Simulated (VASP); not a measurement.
# MgS (R-3m) in VASP: a series of runs

MgS is run at these levels: PBEsol; tasks: single point.

Program: VASP 6.6.1. These are calculated values, not measurements. Logs are shortened: lines on timing, memory, paths and dates and some standing lists are left out, and cuts for length are marked.

### 1 The cell of the first run

The structure is trigonal, space group R-3m (No. 166). Conventional cell: a = 3.674 Å, b = 3.674 Å, c = 8.886 Å, α = 90.00°, β = 90.00°, γ = 120.00°. Mg (site symmetry -3m) has 6 S at 2.59 Å within 3.4 Å. Within 3.4 Å of S (site symmetry -3m) lie 6 Mg at 2.59 Å.

### 2 Single point, PBEsol (strained cell)

INCAR

```
ALGO = Normal
EDIFF = 1E-6
ENCUT = 600
GGA = PS
GGA_COMPAT = False
ISIF = 2
ISMEAR = 0
LASPH = True
LCHARG = False
LREAL = False
LWAVE = False
NBANDS = 11
NELM = 120
PREC = Accurate
SIGMA = 0.02
```

KPOINTS

```
k-points
0
Gamma
  6 6 6
```

POSCAR

```
MgS
1.0
   -0.0215934170      2.5760946480      2.5760946480
    2.5760946480     -0.0215934170      2.5760946480
    2.5760946480      2.5760946480     -0.0215934170
Mg S
1 1
Direct
    0.0000000000      0.0000000000      0.0000000000
    0.5000000000      0.5000000000      0.5000000000
```

Potentials or basis: VASP PAW PBE potentials, release 64 (Mg, S).

Launch:

```sh
cat potpaw_PBE.64/Mg/POTCAR potpaw_PBE.64/S/POTCAR > POTCAR
mpirun -np 1 vasp_std > vasp.out
```

OUTCAR:

```text
EDIFF = 1E-6
   ENCUT = 600
   GGA = PS
   ISIF = 2
   ISMEAR = 0
   LASPH = True
   LREAL = False
   NELM = 120
   PREC = Accurate

 ion  position               nearest neighbor table
   1  0.000  0.000  0.000-   2 2.59   2 2.59   2 2.59   2 2.59   2 2.59   2 2.59
   2  0.500  0.500  0.500-   1 2.59   1 2.59   1 2.59   1 2.59   1 2.59   1 2.59

  LATTYP: Found a trigonal (rhomboedric) cell.
 ALAT       =     3.6432119821
 COS(alpha) =     0.4916005000

  Lattice vectors:

 A1 = (  -0.0215934170,   2.5760946480,   2.5760946480)
 A2 = (   2.5760946480,  -0.0215934170,   2.5760946480)
 A3 = (   2.5760946480,   2.5760946480,  -0.0215934170)

Analysis of symmetry for initial positions (statically):
=====================================================================
 Subroutine PRICEL returns:
 Original cell was already a primitive cell.

 Routine SETGRP: Setting up the symmetry group for a
 trigonal (rhombohedral) supercell.

 Subroutine GETGRP returns: Found 12 space group operations
 (whereof 12 operations were pure point group operations)
 out of a pool of 12 trial point group operations.

The static configuration has the point symmetry D_3d.

Analysis of symmetry for dynamics (positions and initial velocities):
=====================================================================
 Subroutine PRICEL returns:
 Original cell was already a primitive cell.

 Routine SETGRP: Setting up the symmetry group for a
 trigonal (rhombohedral) supercell.

 Subroutine GETGRP returns: Found 12 space group operations
 (whereof 12 operations were pure point group operations)
 out of a pool of 12 trial point group operations.

The dynamic configuration has the point symmetry D_3d.

 Subroutine INISYM returns: Found 12 space group operations
 (whereof 12 operations are pure point group operations),
 and found     1 'primitive' translations

----------------------------------------------------------------------------------------

                                     Primitive cell

  volume of cell :      34.6212

  direct lattice vectors                    reciprocal lattice vectors
    -0.021593417  2.576094648  2.576094648    -0.191668749  0.193288942  0.193288942
     2.576094648 -0.021593417  2.576094648     0.193288942 -0.191668749  0.193288942
     2.576094648  2.576094648 -0.021593417     0.193288942  0.193288942 -0.191668749

  length of vectors
     3.643211982  3.643211982  3.643211982     0.333853470  0.333853470  0.333853470

  position of ions in fractional coordinates (direct lattice)
     0.000000000  0.000000000  0.000000000
     0.500000000  0.500000000  0.500000000

  ion indices of the primitive-cell ions
   primitive index   ion index
                 1           1
                 2           2

----------------------------------------------------------------------------------------

 KPOINTS: k-points

Automatic generation of k-mesh.
 Grid dimensions read from file:
 generate k-points for:    6    6    6

 Generating k-lattice:

  Cartesian coordinates                     Fractional coordinates (reciprocal lattice)
    -0.031944792  0.032214824  0.032214824     0.166666667  0.000000000  0.000000000
     0.032214824 -0.031944792  0.032214824     0.000000000  0.166666667  0.000000000
     0.032214824  0.032214824 -0.031944792     0.000000000  0.000000000  0.166666667

  Length of vectors
     0.055642245  0.055642245  0.055642245

  Shift w.r.t. Gamma in fractional coordinates (k-lattice)
     0.000000000  0.000000000  0.000000000

 Subroutine IBZKPT returns following result:
 ===========================================

 Found     32 irreducible k-points:

 Following reciprocal coordinates:
            Coordinates               Weight
  0.000000  0.000000  0.000000      1.000000
  0.166667  0.000000  0.000000      6.000000
  0.333333  0.000000 -0.000000      6.000000
  0.500000 -0.000000  0.000000      3.000000
  0.166667  0.166667  0.000000      6.000000
  0.333333  0.166667 -0.000000     12.000000
[... 16 lines left out ...]
  0.500000  0.500000  0.166667      6.000000
 -0.333333  0.500000  0.166667     12.000000
 [... further k-points ...]
   k-points           NKPTS =     32   k-points in BZ     NKDIM =     32   number of bands    NBANDS=     11
   number of dos      NEDOS =    301   number of ions     NIONS =      2
   total plane-waves  NPLWV =  27000
   dimension x,y,z NGX =    30 NGY =   30 NGZ =   30
   dimension x,y,z NGXF=    60 NGYF=   60 NGZF=   60
   ions per type =               1   1
   NGX,Y,Z   is equivalent  to a cutoff of  13.69, 13.69, 13.69 a.u.
   NGXF,Y,Z  is equivalent  to a cutoff of  27.38, 27.38, 27.38 a.u.
 SYSTEM =  unknown system
   PREC   = accura    normal or accurate (medium, high low for compatibility)
   ISTART =      0    job   : 0-new  1-cont  2-samecut
   ICHARG =      2    charge: 1-file 2-atom 10-const
   ISPIN  =      1    spin polarized calculation?
   LNONCOLLINEAR =      F non collinear calculations
   LSORBIT =      F    spin-orbit coupling
   LASPH  =      T    aspherical Exc in radial PAW
   ENCUT  =  600.0 eV  44.10 Ry    6.64 a.u.   7.28  7.28  7.28*2*pi/ulx,y,z
   NELM   =    120;   NELMIN=  2; NELMDL= -5     # of ELM steps
   EDIFF  = 0.1E-05   stopping-criterion for ELM
   LREAL  =      F    real-space projection
   EDIFFG = 0.1E-04   stopping-criterion for IOM
   NSW    =      0    number of steps for IOM
   IBRION =     -1    ionic relax: 0-MD 1-quasi-New 2-CG
   NFREE  =      0    steps in history (QN), initial steepest desc. (CG)
   ISIF   =      2    stress and relaxation
   ISYM   =      2    0-nonsym 1-usesym 2-fastsym
   POTIM  = 0.5000    time-step for ionic-motion
   TEBEG  =    0.0;   TEEND  =   0.0 temperature during run
   PSTRESS=    0.0 pullay stress
   NELECT =       8.0000    total number of electrons
   NUPDOWN=      -1.0000    fix difference up-down
   EMIN   =  10.00;   EMAX   =-10.00  energy-range for DOS
   EFERMI =   0.00;   METHOD = LEGACY
   ISMEAR =     0;   SIGMA  =   0.02  broadening in eV -4-tet -1-fermi 0-gaus
   EFERMI_NEDOS =   21; number of points for ismear=-14 and -15
   IALGO  =     38    algorithm
   IMIX   =      4    mixing-type and parameters
     AMIX     =   0.40;   BMIX     =  1.00
     AMIX_MAG =   1.60;   BMIX_MAG =  1.00
  volume/ion in A,a.u.               =      17.31       116.82
  Fermi-wavevector in a.u.,A,eV,Ry     =   1.004595  1.898409 13.731143  1.009211
  Thomas-Fermi vector in A             =   2.137221
   LORBIT       =      0    0 simple, 1 ext, 2 COOP (PROOUT), +10 PAW based schemes
   GGA     = PS    functional components
   LHFCALC =     F    Hartree Fock is set to
   AEXX    =    0.0000 exact exchange contribution
   IVDW    =     0    specifies the selected vdW correction
   LEPSILON=     F    determine dielectric tensor
   LRPA    =     F    only Hartree local field effects (RPA)
 non-spin polarized calculation
 Gauss-broadening in eV      SIGMA  =   0.02
  energy-cutoff  :      600.00
  volume of cell :       34.62
 maximum number of plane-waves:      1175
 NGX is ok and might be reduce to    30

 number of electron       8.0000000 magnetization

 Free energy of the ion-electron system (eV)
  ---------------------------------------------------
  ext. energy  EPLUGINS =         0.00000000
  ---------------------------------------------------
  free energy    TOTEN  =        -9.07120361 eV

  energy without entropy =       -9.07120361  energy(sigma->0) =       -9.07120361

 E-fermi :   4.0623     XC(G=0):  -9.9071

 val. band max:        3.9093436304   @ k =   0.0000   0.0000   0.0000
 cond. band min:       6.5665379836   @ k =   0.5000   0.5000  -0.0000
 fundamental gap:      2.6571943532
 Fermi energy:         4.0622806070

 k-point     1 :       0.0000    0.0000    0.0000
  band No.  band energies     occupation
      1      -8.9500      2.00000
      2       3.7947      2.00000
      3       3.7947      2.00000
      4       3.9093      2.00000
      5       7.5557      0.00000
      6      11.6018      0.00000
      7      11.6018      0.00000
      8      11.8225      0.00000
      9      14.1620      0.00000
     10      14.1620      0.00000
     11      16.1608      0.00000

 k-point     2 :       0.1667    0.0000    0.0000
  band No.  band energies     occupation
      1      -8.6778      2.00000
      2       2.1295      2.00000
      3       3.6240      2.00000
      4       3.7155      2.00000
      5       8.6465      0.00000
      6      11.3740      0.00000
      7      11.9107      0.00000
      8      12.0589      0.00000
      9      13.4007      0.00000
     10      13.5137      0.00000
     11      16.2823      0.00000

 k-point     3 :       0.3333    0.0000   -0.0000
  band No.  band energies     occupation
      1      -8.0168      2.00000
      2      -0.1456      2.00000
      3       3.3301      2.00000
      4       3.4030      2.00000
      5       8.5335      0.00000
      6      11.0877      0.00000
      7      11.1935      0.00000
      8      13.2362      0.00000
      9      15.2088      0.00000
     10      15.3314      0.00000
     11      15.4603      0.00000

 k-point     4 :       0.5000   -0.0000    0.0000
  band No.  band energies     occupation
      1      -7.5903      2.00000
      2      -1.1690      2.00000
      3       3.2012      2.00000
      4       3.2658      2.00000
      5       8.2840      0.00000
      6      10.6542      0.00000
      7      10.7680      0.00000
      8      14.0903      0.00000
      9      15.8850      0.00000
     10      18.1550      0.00000
     11      18.3747      0.00000
[... 239 lines left out ...]
 k-point    22 :      -0.1667    0.3333    0.1667
  band No.  band energies     occupation
      1      -7.5620      2.00000
      2       0.0246      2.00000
      3       1.5336      2.00000
      4       2.5630      2.00000
      5       9.1355      0.00000
      6      10.3493      0.00000
      7      11.1663      0.00000
      8      13.7056      0.00000
      9      15.4020      0.00000
     10      18.5534      0.00000
     11      19.1644      0.00000

 k-point    23 :       0.5000    0.5000    0.1667
  band No.  band energies     occupation
      1      -7.2931      2.00000
      2      -0.2196      2.00000
      3       1.4552      2.00000
      4       2.2632      2.00000
      5       7.4195      0.00000
      6       9.3759      0.00000
      7      13.7638      0.00000
      8      14.0457      0.00000
      9      16.8259      0.00000
     10      18.7074      0.00000
     11      19.9588      0.00000

 k-point    24 :      -0.3333    0.5000    0.1667
  band No.  band energies     occupation
      1      -7.1504      2.00000
      2      -0.0658      2.00000
      3       1.1409      2.00000
      4       1.5415      2.00000
      5       8.2369      0.00000
      6       9.9193      0.00000
      7      12.9812      0.00000
      8      13.6127      0.00000
      9      17.6866      0.00000
     10      18.9215      0.00000
     11      19.3508      0.00000

 [... further k-points ...]
[... 5 lines left out ...]
  --------------------------------------------------------------------------------------
  -------------------------------------------------------------------------------------
  Total        0.0472839      0.0472839      0.0472839      0.0971956      0.0971956      0.0971956
  in kB        2.1881735      2.1881735      2.1881735      4.4979601      4.4979601      4.4979601
  external PRESSURE =       2.1881735 kB  Pullay stress =       0.0000000 kB

 VOLUME and BASIS-vectors are now :
 -----------------------------------------------------------------------------
  energy-cutoff  :      600.00
  volume of cell :       34.62
      direct lattice vectors                 reciprocal lattice vectors
    -0.021593417  2.576094648  2.576094648    -0.191668749  0.193288942  0.193288942
     2.576094648 -0.021593417  2.576094648     0.193288942 -0.191668749  0.193288942
     2.576094648  2.576094648 -0.021593417     0.193288942  0.193288942 -0.191668749

 POSITION                                       TOTAL-FORCE (eV/Angst)
 -----------------------------------------------------------------------------------
      0.00000      0.00000      0.00000         0.000000     -0.000000      0.000000
      2.56530      2.56530      2.56530        -0.000000      0.000000     -0.000000
 -----------------------------------------------------------------------------------
    total drift:                               -0.000000     -0.000000      0.000000

  FREE ENERGIE OF THE ION-ELECTRON SYSTEM (eV)
  ---------------------------------------------------
  free  energy   TOTEN  =        -9.0712036060 eV

  energy  without entropy=       -9.0712036060  energy(sigma->0) =       -9.07120361
```

Run time: 9.7 s. Hardware: 1 thread of Intel Xeon 8481C, shared host; peak memory 0.17 GiB.

What came out:

| Item | Value |
| --- | --- |
| Free energy | -9.0712 eV |
| Pressure | 0.2 GPa |
| Band gap on the k mesh | 2.66 eV (least direct gap 3.65 eV) |

Levels at points of the mesh, in eV from the valence-band top:
```tsv
k point	band 1	band 2	band 3	band 4	band 5	band 6	band 7	band 8	band 9
(0.00, 0.00, 0.00)	-12.86	-0.11	-0.11	0.00	3.65	7.69	7.69	7.91	10.25
(0.50, 0.00, 0.00)	-11.50	-5.08	-0.71	-0.64	4.37	6.74	6.86	10.18	11.98
(0.50, 0.50, 0.00)	-11.10	-4.43	-1.88	-1.77	2.66	4.12	11.95	12.79	13.34
(0.50, 0.50, 0.50)	-11.45	-5.02	-0.75	-0.75	4.26	6.67	6.67	10.14	12.03
```

Caveat: the cell differs from its parent crystal (strained cell); the PAW data sets were made with another functional, which shifts forces and pressure a little. A k mesh can miss the band edges.

### 3 Single point, PBEsol (strained cell)

INCAR

```
PREC = Accurate
ENCUT = 600
EDIFF = 1E-6
ISMEAR = 0
SIGMA = 0.02
LREAL = F
LASPH = T
NELM = 120
ALGO = Normal
ISIF = 2
LWAVE = F
LCHARG = F
GGA = PS
NBANDS = 11
GGA_COMPAT = F
```

KPOINTS

```
Automatic mesh
0
Gamma
  6 6 6
```

POSCAR

```
MgS
1.0
   -0.0210323344      2.5758141067      2.5758141067
    2.5758141067     -0.0210323344      2.5758141067
    2.5758141067      2.5758141067     -0.0210323344
Mg S
1 1
Direct
    0.0000000000      0.0000000000      0.0000000000
    0.5000000000      0.5000000000      0.5000000000
```

Potentials or basis: VASP PAW PBE potentials, release 64 (Mg, S).

Launch:

```sh
cat potpaw_PBE.64/Mg/POTCAR potpaw_PBE.64/S/POTCAR > POTCAR
mpirun -np 1 vasp_std > vasp.out
```

OUTCAR:

```text
PREC = Accurate
   ENCUT = 600
   EDIFF = 1E-6
   ISMEAR = 0
   LREAL = F
   LASPH = T
   NELM = 120
   ISIF = 2
   GGA = PS

 ion  position               nearest neighbor table
   1  0.000  0.000  0.000-   2 2.59   2 2.59   2 2.59   2 2.59   2 2.59   2 2.59
   2  0.500  0.500  0.500-   1 2.59   1 2.59   1 2.59   1 2.59   1 2.59   1 2.59

  LATTYP: Found a trigonal (rhomboedric) cell.
 ALAT       =     3.6428119611
 COS(alpha) =     0.4918182893

  Lattice vectors:

 A1 = (  -0.0210323344,   2.5758141067,   2.5758141067)
 A2 = (   2.5758141067,  -0.0210323344,   2.5758141067)
 A3 = (   2.5758141067,   2.5758141067,  -0.0210323344)

Analysis of symmetry for initial positions (statically):
=====================================================================
 Subroutine PRICEL returns:
 Original cell was already a primitive cell.

 Routine SETGRP: Setting up the symmetry group for a
 trigonal (rhombohedral) supercell.

 Subroutine GETGRP returns: Found 12 space group operations
 (whereof 12 operations were pure point group operations)
[... 174 lines left out ...]
      1      -8.9479      2.00000
      2       3.8015      2.00000
      3       3.8015      2.00000
      4       3.9133      2.00000
      5       7.5670      0.00000
      6      11.6090      0.00000
      7      11.6090      0.00000
      8      11.8240      0.00000
      9      14.1685      0.00000
     10      14.1685      0.00000
     11      16.1685      0.00000
[... 309 lines left out ...]
 k-point    24 :      -0.3333    0.5000    0.1667
  band No.  band energies     occupation
      1      -7.1460      2.00000
      2      -0.0631      2.00000
      3       1.1445      2.00000
      4       1.5454      2.00000
      5       8.2450      0.00000
      6       9.9245      0.00000
      7      12.9908      0.00000
      8      13.6208      0.00000
      9      17.6995      0.00000
     10      18.9328      0.00000
     11      19.3636      0.00000

 [... further k-points ...]

------------------------ aborting loop because EDIFF is reached ----------------------------------------

  FORCE on cell =-STRESS in cart. coord.  units (eV):
  Direction    XX          YY          ZZ          XY          YZ          ZX
  --------------------------------------------------------------------------------------
  -------------------------------------------------------------------------------------
  Total        0.0586226      0.0586226      0.0586226      0.0947364      0.0947364      0.0947364
  in kB        2.7146600      2.7146600      2.7146600      4.3869959      4.3869959      4.3869959
  external PRESSURE =       2.7146600 kB  Pullay stress =       0.0000000 kB

 VOLUME and BASIS-vectors are now :
 -----------------------------------------------------------------------------
  energy-cutoff  :      600.00
  volume of cell :       34.60
      direct lattice vectors                 reciprocal lattice vectors
    -0.021032334  2.575814107  2.575814107    -0.191751925  0.193330529  0.193330529
     2.575814107 -0.021032334  2.575814107     0.193330529 -0.191751925  0.193330529
     2.575814107  2.575814107 -0.021032334     0.193330529  0.193330529 -0.191751925

 POSITION                                       TOTAL-FORCE (eV/Angst)
 -----------------------------------------------------------------------------------
      0.00000      0.00000      0.00000         0.000000     -0.000000      0.000000
      2.56530      2.56530      2.56530        -0.000000      0.000000     -0.000000
 -----------------------------------------------------------------------------------
    total drift:                               -0.000000     -0.000000      0.000000

  FREE ENERGIE OF THE ION-ELECTRON SYSTEM (eV)
  ---------------------------------------------------
  free  energy   TOTEN  =        -9.0712271841 eV

  energy  without entropy=       -9.0712271841  energy(sigma->0) =       -9.07122718
```

OSZICAR:

```text
N       E                     dE             d eps       ncg     rms          rms(c)
DAV:   1     0.242688250756E+02    0.24269E+02   -0.37616E+03   728   0.656E+02
DAV:   2    -0.780756326017E+01   -0.32076E+02   -0.30526E+02   859   0.111E+02
DAV:   3    -0.942821698431E+01   -0.16207E+01   -0.16175E+01   889   0.250E+01
DAV:   4    -0.943794349098E+01   -0.97265E-02   -0.97258E-02   812   0.226E+00
DAV:   5    -0.943802322675E+01   -0.79736E-04   -0.79735E-04   896   0.205E-01    0.418E+00
DAV:   6    -0.911508882667E+01    0.32293E+00   -0.67090E-01   770   0.321E+00    0.316E+00
DAV:   7    -0.907395734528E+01    0.41131E-01   -0.18289E-01   823   0.182E+00    0.195E+00
DAV:   8    -0.907143461130E+01    0.25227E-02   -0.99928E-03   785   0.581E-01    0.748E-01
DAV:   9    -0.907123466054E+01    0.19995E-03   -0.46162E-04   830   0.122E-01    0.319E-01
DAV:  10    -0.907122680842E+01    0.78521E-05   -0.13925E-04   809   0.527E-02    0.605E-03
DAV:  11    -0.907122718413E+01   -0.37571E-06   -0.18640E-06   823   0.821E-03
   1 F= -.90712272E+01 E0= -.90712272E+01  d E =-.662091E-11
```

It took 15 s on 1 thread of Intel Xeon 8481C, shared host; peak memory 0.17 GiB.

What came out:

```
Free energy            : -9.0712 eV
Pressure               : 0.3 GPa
Band gap on the k mesh : 2.66 eV (least direct gap 3.65 eV)
```

Levels at points of the mesh, in eV from the valence-band top:
```csv
k point,band 1,band 2,band 3,band 4,band 5,band 6,band 7,band 8,band 9
"(0.00, 0.00, 0.00)",-12.86,-0.11,-0.11,0.00,3.65,7.70,7.70,7.91,10.26
"(0.50, 0.00, 0.00)",-11.50,-5.08,-0.71,-0.64,4.38,6.75,6.86,10.19,11.98
"(0.50, 0.50, 0.00)",-11.10,-4.43,-1.88,-1.77,2.66,4.11,11.96,12.79,13.35
"(0.50, 0.50, 0.50)",-11.45,-5.03,-0.75,-0.75,4.26,6.67,6.67,10.15,12.04
```

Caveat: the cell differs from its parent crystal (strained cell); the PAW data sets were made with another functional, which shifts forces and pressure a little.
